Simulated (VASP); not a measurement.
# Mg5Sn (P-6m2) in VASP: a series of runs

Mg5Sn is run at these levels: PBEsol; tasks: single point.

All numbers are computed with VASP 6.6.1; they aren't measurements. Logs are shortened: lines on timing, memory, paths and dates and some standing lists are left out, and cuts for length are marked.

## Step 1: The cell of the first run

The structure is hexagonal, space group P-6m2 (No. 187). Conventional cell: a = 3.249 Å, b = 3.249 Å, c = 15.489 Å, α = 90.00°, β = 90.00°, γ = 120.00°. Within 4.2 Å of Mg (site symmetry 3m) lie 3 Sn at 3.16 Å and 9 Mg at 3.23 to 3.25 Å. Within 4.2 Å of Mg (site symmetry 3m) lie 12 Mg at 3.18 to 3.25 Å. Mg (site symmetry -6m2) has 12 Mg at 3.18 to 3.25 Å within 4.2 Å. Within 4.2 Å of Sn (site symmetry -6m2) lie 6 Mg at 3.16 Å and 6 Sn at 3.25 Å.

## Step 2: Single point, PBEsol

INCAR

```
SYSTEM = Mg5Sn
  PREC = Accurate
  ENCUT = 600
  EDIFF = 1E-6
  ISMEAR = 1
  SIGMA = 0.15
  LREAL = .False.
  LASPH = .True.
  NELM = 120
  ALGO = Normal
  ISIF = 2
  LWAVE = .False.
  LCHARG = .True.
  GGA = PS
  LELF = .True.
  LVHAR = .True.
  NBANDS = 21
  GGA_COMPAT = .False.
```

KPOINTS

```
Automatic mesh
0
Gamma
  3 3 1
  0 0 0
```

POSCAR

```
Mg5Sn
1.0
    3.2486280000      0.0000000000      0.0000000000
   -1.6243140000      2.8133943754      0.0000000000
    0.0000000000      0.0000000000     15.4885610000
Mg Sn
5 1
Direct
    0.0000000000      0.0000000000      0.1641300000
    0.0000000000      0.0000000000      0.8358700000
    0.6666666667      0.3333333333      0.3339080000
    0.6666666667      0.3333333333      0.6660920000
    0.0000000000      0.0000000000      0.5000000000
    0.6666666667      0.3333333333      0.0000000000
```

Potentials or basis: VASP PAW PBE potentials, release 64 (Mg, Sn_d).

Launch:

```console
cat potpaw_PBE.64/Mg/POTCAR potpaw_PBE.64/Sn_d/POTCAR > POTCAR
mpirun -np 1 vasp_std > vasp.out
```

OUTCAR:

```text
SYSTEM = Mg5Sn
   PREC = Accurate
   ENCUT = 600
   EDIFF = 1E-6
   ISMEAR = 1
   LREAL = .False.
   LASPH = .True.
   NELM = 120
   ISIF = 2
   GGA = PS

 ion  position               nearest neighbor table
   1  0.000  0.000  0.164-   6 3.16   6 3.16   6 3.16   3 3.23   3 3.23   3 3.23
   2  0.000  0.000  0.836-   6 3.16   6 3.16   6 3.16   4 3.23   4 3.23   4 3.23
   3  0.667  0.333  0.334-   5 3.18   5 3.18   5 3.18   1 3.23   1 3.23   1 3.23
   4  0.667  0.333  0.666-   5 3.18   5 3.18   5 3.18   2 3.23   2 3.23   2 3.23
   5  0.000  0.000  0.500-   3 3.18   4 3.18   3 3.18   4 3.18   3 3.18   4 3.18
   6  0.667  0.333  0.000-   1 3.16   2 3.16   1 3.16   2 3.16   1 3.16   2 3.16

  LATTYP: Found a hexagonal cell.
 ALAT       =     3.2486280000
 C/A-ratio  =     4.7677237899

  Lattice vectors:

 A1 = (   3.2486280000,   0.0000000000,   0.0000000000)
 A2 = (  -1.6243140000,   2.8133943754,   0.0000000000)
 A3 = (   0.0000000000,   0.0000000000,  15.4885610000)

Analysis of symmetry for initial positions (statically):
=====================================================================
 Subroutine PRICEL returns:
 Original cell was already a primitive cell.

 Routine SETGRP: Setting up the symmetry group for a
 hexagonal supercell.

 Subroutine GETGRP returns: Found 12 space group operations
 (whereof 12 operations were pure point group operations)
 out of a pool of 24 trial point group operations.

The static configuration has the point symmetry D_3h.

Analysis of symmetry for dynamics (positions and initial velocities):
=====================================================================
 Subroutine PRICEL returns:
 Original cell was already a primitive cell.

 Routine SETGRP: Setting up the symmetry group for a
 hexagonal supercell.

 Subroutine GETGRP returns: Found 12 space group operations
 (whereof 12 operations were pure point group operations)
 out of a pool of 24 trial point group operations.

The dynamic configuration has the point symmetry D_3h.

 Subroutine INISYM returns: Found 12 space group operations
 (whereof 12 operations are pure point group operations),
 and found     1 'primitive' translations

----------------------------------------------------------------------------------------

                                     Primitive cell

  volume of cell :     141.5604

  direct lattice vectors                    reciprocal lattice vectors
[... 70 lines left out ...]
   LASPH  =      T    aspherical Exc in radial PAW
   ENCUT  =  600.0 eV  44.10 Ry    6.64 a.u.   6.49  6.49 30.93*2*pi/ulx,y,z
   NELM   =    120;   NELMIN=  2; NELMDL= -5     # of ELM steps
   EDIFF  = 0.1E-05   stopping-criterion for ELM
   LREAL  =      F    real-space projection
[... 7 lines left out ...]
   TEBEG  =    0.0;   TEEND  =   0.0 temperature during run
   PSTRESS=    0.0 pullay stress
   NELECT =      24.0000    total number of electrons
   NUPDOWN=      -1.0000    fix difference up-down
   EMIN   =  10.00;   EMAX   =-10.00  energy-range for DOS
   EFERMI =   0.00;   METHOD = LEGACY
   ISMEAR =     1;   SIGMA  =   0.15  broadening in eV -4-tet -1-fermi 0-gaus
   EFERMI_NEDOS =   21; number of points for ismear=-14 and -15
   IALGO  =     38    algorithm
   IMIX   =      4    mixing-type and parameters
     AMIX     =   0.40;   BMIX     =  1.00
     AMIX_MAG =   1.60;   BMIX_MAG =  1.00
  volume/ion in A,a.u.               =      23.59       159.22
  Fermi-wavevector in a.u.,A,eV,Ry     =   0.906076  1.712236 11.170029  0.820974
  Thomas-Fermi vector in A             =   2.029721
   LORBIT       =      0    0 simple, 1 ext, 2 COOP (PROOUT), +10 PAW based schemes
   GGA     = PS    functional components
   LHFCALC =     F    Hartree Fock is set to
   AEXX    =    0.0000 exact exchange contribution
   IVDW    =     0    specifies the selected vdW correction
   LEPSILON=     F    determine dielectric tensor
   LRPA    =     F    only Hartree local field effects (RPA)
 non-spin polarized calculation
 Methfessel and Paxton  Order N= 1 SIGMA  =   0.15
  energy-cutoff  :      600.00
  volume of cell :      141.56
 maximum number of plane-waves:      4777
 NGX is ok and might be reduce to    28

 number of electron      23.9999999 magnetization

 Free energy of the ion-electron system (eV)
  ---------------------------------------------------
  ext. energy  EPLUGINS =         0.00000000
  ---------------------------------------------------
  free energy    TOTEN  =       -12.16112648 eV

  energy without entropy =      -12.14034582  energy(sigma->0) =      -12.15419959

 E-fermi :   3.4266     XC(G=0):  -8.9028

 val. band max:        3.3912314494   @ k =   0.3333   0.3333   0.0000
 cond. band min:       3.4442224370   @ k =   0.3333   0.0000   0.0000
 fundamental gap:      0.0529909876
 Fermi energy:         3.4266076619

 k-point     1 :       0.0000    0.0000    0.0000
  band No.  band energies     occupation
      1     -16.6779      2.00000
      2     -16.5789      2.00000
      3     -16.5789      2.00000
      4     -16.5216      2.00000
      5     -16.5216      2.00000
      6      -5.8521      2.00000
[... 61 lines left out ...]
     20       5.6081     -0.00000
     21       6.8577      0.00000

------------------------ aborting loop because EDIFF is reached ----------------------------------------

  FORCE on cell =-STRESS in cart. coord.  units (eV):
  Direction    XX          YY          ZZ          XY          YZ          ZX
  --------------------------------------------------------------------------------------
  -------------------------------------------------------------------------------------
  Total        3.6600883      3.6600883     -9.2422562      0.0000000      0.0000000      0.0000000
  in kB       41.4248054     41.4248054   -104.6036686      0.0000000      0.0000000      0.0000000
  external PRESSURE =      -7.2513526 kB  Pullay stress =       0.0000000 kB

 VOLUME and BASIS-vectors are now :
 -----------------------------------------------------------------------------
  energy-cutoff  :      600.00
  volume of cell :      141.56
      direct lattice vectors                 reciprocal lattice vectors
     3.248628000  0.000000000  0.000000000     0.307822256  0.177721262  0.000000000
    -1.624314000  2.813394375  0.000000000     0.000000000  0.355442525  0.000000000
     0.000000000  0.000000000 15.488561000     0.000000000  0.000000000  0.064563777

 POSITION                                       TOTAL-FORCE (eV/Angst)
 -----------------------------------------------------------------------------------
      0.00000      0.00000      2.54214         0.000000     -0.000000     -0.764589
      0.00000      0.00000     12.94642         0.000000     -0.000000      0.764589
      1.62431      0.93780      5.17175         0.000000     -0.000000      0.024166
      1.62431      0.93780     10.31681         0.000000     -0.000000     -0.024166
      0.00000      0.00000      7.74428         0.000000     -0.000000      0.000000
      1.62431      0.93780      0.00000        -0.000000      0.000000      0.000000
 -----------------------------------------------------------------------------------
    total drift:                               -0.000000      0.000000      0.000000

  FREE ENERGIE OF THE ION-ELECTRON SYSTEM (eV)
  ---------------------------------------------------
  free  energy   TOTEN  =       -12.1611264825 eV

  energy  without entropy=      -12.1403458164  energy(sigma->0) =      -12.15419959
```

OSZICAR:

```text
N       E                     dE             d eps       ncg     rms          rms(c)
DAV:   1     0.121231332044E+03    0.12123E+03   -0.10869E+04   126   0.115E+03
DAV:   2    -0.117670140433E+01   -0.12241E+03   -0.11829E+03   126   0.264E+02
DAV:   3    -0.125786961600E+02   -0.11402E+02   -0.11102E+02   188   0.739E+01
DAV:   4    -0.129254261176E+02   -0.34673E+00   -0.34576E+00   146   0.122E+01
DAV:   5    -0.129350671883E+02   -0.96411E-02   -0.96405E-02   183   0.235E+00    0.325E+00
DAV:   6    -0.122369118508E+02    0.69816E+00   -0.13441E+00   170   0.394E+00    0.157E+00
DAV:   7    -0.121801120324E+02    0.56800E-01   -0.22858E-01   141   0.227E+00    0.878E-01
DAV:   8    -0.121675116614E+02    0.12600E-01   -0.73133E-02   151   0.136E+00    0.399E-01
DAV:   9    -0.121651119905E+02    0.23997E-02   -0.53744E-02   167   0.638E-01    0.194E-01
DAV:  10    -0.121616049968E+02    0.35070E-02   -0.23295E-02   165   0.441E-01    0.107E-01
DAV:  11    -0.121615734043E+02    0.31593E-04   -0.66143E-03   167   0.245E-01    0.550E-02
DAV:  12    -0.121612054102E+02    0.36799E-03   -0.82398E-04   159   0.106E-01    0.285E-02
DAV:  13    -0.121611266935E+02    0.78717E-04   -0.28006E-04   175   0.590E-02    0.613E-03
DAV:  14    -0.121611271089E+02   -0.41539E-06   -0.26217E-05   151   0.312E-02    0.541E-03
DAV:  15    -0.121611271955E+02   -0.86579E-07   -0.10359E-05   143   0.942E-03    0.433E-03
DAV:  16    -0.121611264825E+02    0.71302E-06   -0.19432E-06   111   0.562E-03
   1 F= -.12161126E+02 E0= -.12154200E+02  d E =-.207807E-01
```

stdout:

```text
POSCAR found type information on POSCAR MgSn
 POSCAR found :  2 types and       6 ions
 scaLAPACK will be used
 -----------------------------------------------------------------------------
|                                                                             |
|                                                                             |
|     You enforced a specific xc type in the INCAR file but a different       |
|     I HOPE YOU KNOW WHAT YOU ARE DOING!                                     |
|                                                                             |
 -----------------------------------------------------------------------------

 LDA part: xc-table for (Slater+PW92), standard interpolation
 POSCAR, INCAR and KPOINTS ok, starting setup
 FFT: planning ... GRIDC
 FFT: planning ... GRID_SOFT
 FFT: planning ... GRID
 WAVECAR not read
 entering main loop
```

Wall time 65 s (1 thread of Intel Xeon 8259CL, shared host); peak memory 0.29 GiB.

Results:

```yaml
Free_energy: -12.1611 eV
Pressure: -0.7 GPa
Largest_force: 0.765 eV/Å
Band_gap_on_the_k_mesh: zero (bands 12 and 13 overlap by 0.15 eV)
```

Forces in eV/Å, atoms in the order of the input:
```
Mg   0.000  0.000 -0.765
Mg   0.000  0.000  0.765
Mg   0.000  0.000  0.024
Mg   0.000  0.000 -0.024
Mg   0.000  0.000  0.000
Sn   0.000  0.000  0.000
```

Levels at points of the mesh, in eV from the Fermi level:
| k point | band 10 | band 11 | band 12 | band 13 | band 14 | band 15 |
| --- | --- | --- | --- | --- | --- | --- |
| (0.00, 0.00, 0.00) | -4.63 | -1.96 | -1.43 | 2.34 | 2.68 | 7.45 |

Caveat: the k points lie up to 0.74 Å⁻¹ apart; the PAW data sets were made with another functional, which shifts forces and pressure a little; spin-orbit coupling is left out, which moves the levels of the heavy elements.

(Continued in part 2 of 3.)

The gap in the log of VASP goes by the Fermi energy; the results here count the filled bands.